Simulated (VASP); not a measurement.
# ZnS (F-43m) in VASP: elastic constants with LDA

Aim: the elastic constants of ZnS with LDA.

Program: VASP 6.6.1. These are calculated values, not measurements. Logs are shortened: lines on timing, memory, paths and dates and some standing lists are left out, and cuts for length are marked.

## 1. The cell of the first run

It takes space group F-43m (No. 216, cubic). Conventional cell: a = 5.404 Å, b = 5.404 Å, c = 5.404 Å, α = 90.00°, β = 90.00°, γ = 90.00°. Within 3.1 Å of Zn (site symmetry -43m) lie 4 S at 2.34 Å. Within 3.1 Å of S (site symmetry -43m) lie 4 Zn at 2.34 Å.

## 2. Elastic constants, LDA

Contents of INCAR:

```
ALGO = Normal
EDIFF = 1E-8
ENCUT = 600
IBRION = 6
ISIF = 3
ISMEAR = -1
LASPH = T
LCHARG = F
LREAL = F
LWAVE = F
NELM = 80
NFREE = 2
NSW = 1
POTIM = 0.015
PREC = Accurate
SIGMA = 0.05
```

Contents of KPOINTS:

```
k-points
0
Gamma
  7 7 7
```

Contents of POSCAR:

```
ZnS
1.0
    0.0000000000      2.7020000000      2.7020000000
    2.7020000000      0.0000000000      2.7020000000
    2.7020000000      2.7020000000      0.0000000000
Zn S
1 1
Direct
    0.7500000000      0.7500000000      0.7500000000
    0.0000000000      0.0000000000      0.0000000000
```

Potentials or basis: VASP PAW LDA potentials, release 64 (Zn, S).

Command:

```bash
> cat potpaw_LDA.64/Zn/POTCAR potpaw_LDA.64/S/POTCAR > POTCAR
> mpirun -np 1 vasp_std > vasp.out
```

OUTCAR:

```text
EDIFF = 1E-8
   ENCUT = 600
   IBRION = 6
   ISIF = 3
   ISMEAR = -1
   LASPH = T
   LREAL = F
   NELM = 80
   NFREE = 2
   NSW = 1
   POTIM = 0.015
   PREC = Accurate

 ion  position               nearest neighbor table
   1  0.750  0.750  0.750-   2 2.34   2 2.34   2 2.34   2 2.34
   2  0.000  0.000  0.000-   1 2.34   1 2.34   1 2.34   1 2.34

  LATTYP: Found a face centered cubic cell.
 ALAT       =     5.4040000000

  Lattice vectors:

 A1 = (   0.0000000000,   2.7020000000,   2.7020000000)
 A2 = (   2.7020000000,   0.0000000000,   2.7020000000)
 A3 = (   2.7020000000,   2.7020000000,   0.0000000000)

Analysis of symmetry for initial positions (statically):
=====================================================================
 Subroutine PRICEL returns:
 Original cell was already a primitive cell.

 Routine SETGRP: Setting up the symmetry group for a
 face centered cubic supercell.

 Subroutine GETGRP returns: Found 24 space group operations
 (whereof 24 operations were pure point group operations)
 out of a pool of 48 trial point group operations.

The static configuration has the point symmetry T_d .

Analysis of symmetry for dynamics (positions and initial velocities):
=====================================================================
 Subroutine PRICEL returns:
 Original cell was already a primitive cell.

 Routine SETGRP: Setting up the symmetry group for a
 face centered cubic supercell.

 Subroutine GETGRP returns: Found 24 space group operations
 (whereof 24 operations were pure point group operations)
 out of a pool of 48 trial point group operations.

The dynamic configuration has the point symmetry T_d .

 Subroutine INISYM returns: Found 24 space group operations
 (whereof 24 operations are pure point group operations),
 and found     1 'primitive' translations

----------------------------------------------------------------------------------------

                                     Primitive cell

  volume of cell :      39.4535

  direct lattice vectors                    reciprocal lattice vectors
     0.000000000  2.702000000  2.702000000    -0.185048113  0.185048113  0.185048113
     2.702000000  0.000000000  2.702000000     0.185048113 -0.185048113  0.185048113
     2.702000000  2.702000000  0.000000000     0.185048113  0.185048113 -0.185048113

  length of vectors
     3.821205046  3.821205046  3.821205046     0.320512733  0.320512733  0.320512733

  position of ions in fractional coordinates (direct lattice)
     0.750000000  0.750000000  0.750000000
     0.000000000  0.000000000  0.000000000

  ion indices of the primitive-cell ions
   primitive index   ion index
                 1           1
                 2           2

----------------------------------------------------------------------------------------

 KPOINTS: k-points

Automatic generation of k-mesh.
 Grid dimensions read from file:
 generate k-points for:    7    7    7

 Generating k-lattice:

  Cartesian coordinates                     Fractional coordinates (reciprocal lattice)
    -0.026435445  0.026435445  0.026435445     0.142857143  0.000000000  0.000000000
     0.026435445 -0.026435445  0.026435445     0.000000000  0.142857143  0.000000000
     0.026435445  0.026435445 -0.026435445     0.000000000  0.000000000  0.142857143

  Length of vectors
     0.045787533  0.045787533  0.045787533

  Shift w.r.t. Gamma in fractional coordinates (k-lattice)
     0.000000000  0.000000000  0.000000000

 Subroutine IBZKPT returns following result:
 ===========================================

 Found     20 irreducible k-points:
[... 212 lines left out ...]
      9       1.8041      2.00000
     10       3.6084      0.00000
     11       8.0492      0.00000
     12       8.0492      0.00000
     13       8.0501      0.00000
[... 354 lines left out ...]
  band No.  band energies     occupation
      1     -10.2265      2.00000
      2      -4.5396      2.00000
      3      -4.5110      2.00000
      4      -4.2146      2.00000
      5      -4.1677      2.00000
      6      -3.9773      2.00000
      7      -3.2530      2.00000
      8       0.0464      2.00000
      9       0.7181      2.00000
     10       5.7274      0.00000
     11       7.9901      0.00000
     12       9.1239      0.00000
     13      10.3537      0.00000

 [... further k-points ...]

[... ionic steps 4 to 14 ...]

--------------------------------------- Ionic step       15  -------------------------------------------

 number of electron      18.0000000 magnetization

------------------------ aborting loop because EDIFF is reached ----------------------------------------
[... 67 lines left out ...]
--------------------------------------- Ionic step       17  -------------------------------------------

 number of electron      17.9999998 magnetization

 Free energy of the ion-electron system (eV)
  ---------------------------------------------------
  ext. energy  EPLUGINS =         0.00000000
  ---------------------------------------------------
  free energy    TOTEN  =        -8.17550821 eV

  energy without entropy =       -8.17550821  energy(sigma->0) =       -8.17550821

 E-fermi :   2.9068     XC(G=0): -10.0388

 val. band max:        1.9394856700   @ k =   0.0000   0.0000   0.0000
 cond. band min:       3.8144667040   @ k =   0.0000   0.0000   0.0000
 fundamental gap:      1.8749810340
 Fermi energy:         2.9068444570

 k-point     1 :       0.0000    0.0000    0.0000
  band No.  band energies     occupation
      1     -11.1829      2.00000
      2      -4.5835      2.00000
      3      -4.5726      2.00000
      4      -4.5617      2.00000
      5      -4.0914      2.00000
      6      -4.0914      2.00000
      7       1.9107      2.00000
      8       1.9259      2.00000
      9       1.9395      2.00000
     10       3.8145      0.00000
     11       8.1713      0.00000
     12       8.1786      0.00000
     13       8.1876      0.00000
[... 354 lines left out ...]
  band No.  band energies     occupation
      1     -10.9769      2.00000
      2      -4.5960      2.00000
      3      -4.5338      2.00000
      4      -4.5117      2.00000
      5      -4.1123      2.00000
      6      -4.0774      2.00000
      7       0.5838      2.00000
      8       1.3851      2.00000
      9       1.4095      2.00000
     10       5.2820      0.00000
     11       7.2700      0.00000
     12       8.9846      0.00000
     13       9.0004      0.00000

 [... further k-points ...]

------------------------ aborting loop because EDIFF is reached ----------------------------------------

  FORCE on cell =-STRESS in cart. coord.  units (eV):
  Direction    XX          YY          ZZ          XY          YZ          ZX
  --------------------------------------------------------------------------------------
  -------------------------------------------------------------------------------------
  Total       -1.0698495     -1.0682163     -1.0682163      0.0000000      0.0684708      0.0000000
  in kB      -43.4457425    -43.3794232    -43.3794232      0.0000000      2.7805458      0.0000000
  external PRESSURE =     -43.4015297 kB  Pullay stress =       0.0000000 kB
[... 17 lines left out ...]
  FREE ENERGIE OF THE ION-ELECTRON SYSTEM (eV)
  ---------------------------------------------------
  free  energy   TOTEN  =        -8.1755082116 eV

  energy  without entropy=       -8.1755082115  energy(sigma->0) =       -8.17550821

 INTERNAL STRAIN TENSORS FROM STRAINED CELLS
 ============================================

 INTERNAL STRAIN TENSOR FOR ION    1 for displacements in x,y,z  (eV/Angst):
          X           Y           Z          XY          YZ          ZX
  --------------------------------------------------------------------------------
  x     0.00000    -0.00000     0.00000     0.00000     4.56798     0.00000
  y    -0.00000    -0.00000    -0.00000     0.00000     0.00000     4.56806
  z    -0.00000    -0.00000    -0.00000     4.56912     0.00000     0.00000

 INTERNAL STRAIN TENSORS FROM DISPLACED ATOMS
 ============================================

 INTERNAL STRAIN TENSOR FOR ION    1 for displacements in x,y,z  (eV/Angst):
          X           Y           Z          XY          YZ          ZX
  --------------------------------------------------------------------------------
  x     0.00000     0.00000     0.00000     0.00000     4.55808     0.00000
  y    -0.00000     0.00000    -0.00000     0.00000     0.00000     4.55808
  z     0.00000     0.00000     0.00000     4.55808     0.00000     0.00000

 INTERNAL STRAIN TENSOR FOR ION    2 for displacements in x,y,z  (eV/Angst):
          X           Y           Z          XY          YZ          ZX
  --------------------------------------------------------------------------------
  x     0.00000     0.00000     0.00000     0.00000    -4.56250     0.00000
  y     0.00000     0.00000     0.00000     0.00000     0.00000    -4.56250
  z     0.00000     0.00000     0.00000    -4.56250     0.00000     0.00000

 Eigenvectors and eigenvalues of the dynamical matrix
 ----------------------------------------------------

   1 f  =    7.875375 THz    49.482441 2PiTHz  262.694234 cm-1    32.569919 meV
             X         Y         Z           dx          dy          dz
      4.053000  4.053000  4.053000     0.573317   -0.000000   -0.000000
      0.000000  0.000000  0.000000    -0.819334   -0.000000   -0.000000
[... 21 lines left out ...]
   6 f/i=    0.002836 THz     0.017820 2PiTHz    0.094601 cm-1     0.011729 meV
             X         Y         Z           dx          dy          dz
      4.053000  4.053000  4.053000    -0.554634    0.236789    0.554634
      0.000000  0.000000  0.000000    -0.388097    0.165690    0.388097

--------------------------------------------------------------------------------------------------------

 ELASTIC MODULI CONTR FROM IONIC RELAXATION (kBar)
 Direction    XX          YY          ZZ          XY          YZ          ZX
 --------------------------------------------------------------------------------
 XX          -0.0000     -0.0000     -0.0000     -0.0000     -0.0000      0.0000
 YY          -0.0000     -0.0000     -0.0000     -0.0000     -0.0000     -0.0000
 ZZ          -0.0000     -0.0000     -0.0000     -0.0000     -0.0000      0.0000
 XY          -0.0000     -0.0000     -0.0000   -154.7159     -0.0000     -0.0000
 YZ          -0.0000     -0.0000     -0.0000     -0.0000   -154.7159      0.0000
 ZX           0.0000     -0.0000      0.0000     -0.0000      0.0000   -154.7159
 --------------------------------------------------------------------------------

 TOTAL ELASTIC MODULI (kBar)
 Direction    XX          YY          ZZ          XY          YZ          ZX
 --------------------------------------------------------------------------------
 XX        1020.9337    550.9976    550.9976     -0.0000     -0.0000      0.0000
 YY         550.9976   1020.9337    550.9976     -0.0000     -0.0000      0.0000
 ZZ         550.9976    550.9976   1020.9337      0.0000     -0.0000     -0.0000
 XY          -0.0000     -0.0000      0.0000    499.6402     -0.0000     -0.0000
 YZ          -0.0000     -0.0000     -0.0000     -0.0000    499.6402      0.0000
 ZX           0.0000      0.0000     -0.0000     -0.0000      0.0000    499.6402
 --------------------------------------------------------------------------------
```

Wall time 13 min (1 thread of AMD EPYC 7R13, shared host); peak memory 0.22 GiB.

What came out:

| Property | Result |
| --- | --- |
| Elastic constants C11, C12, C44 | 98, 51, 50 GPa |
| Voigt bulk modulus | 66 GPa |
| Highest phonon frequency at Γ, LO-TO splitting left out | 263 cm⁻¹ |

Phonon frequencies in cm⁻¹ (negative: imaginary):
```
              q point        frequencies
(0.000, 0.000, 0.000)  0 0 0 263 263 263
```

Elastic tensor in Voigt notation (GPa, in the Cartesian axes of the cell as first typed):
```
98 51 51  0  0  0
51 98 51  0  0  0
51 51 98  0  0  0
 0  0  0 50  0  0
 0  0  0  0 50  0
 0  0  0  0  0 50
```

Clamped-ion elastic tensor (GPa):
```
98 51 51  0  0  0
51 98 51  0  0  0
51 51 98  0  0  0
 0  0  0 65  0  0
 0  0  0  0 65  0
 0  0  0  0  0 65
```

Note on the elastic constants: the cell is under a tension of 4.3 GPa (a pressure of −4.3 GPa), the mean of the first three numbers on the first "in kB" line of OUTCAR. That line isn't among those quoted here. With IBRION = 6, VASP's tables follow a convention in which the nine constants of the upper-left block (C11, C12, …, C33) lack the cell's pressure, while stability, moduli and sound speeds follow from the slopes of stress against strain, which include it. So 4.3 GPa was taken from those nine, and the others, such as C44, are unchanged. That makes C11 98 GPa in place of 102, and the Voigt bulk modulus 66 GPa in place of 71. The table in the OUTCAR excerpt is as VASP printed it.

Caveat: the cell is under stress, which shifts elastic constants.
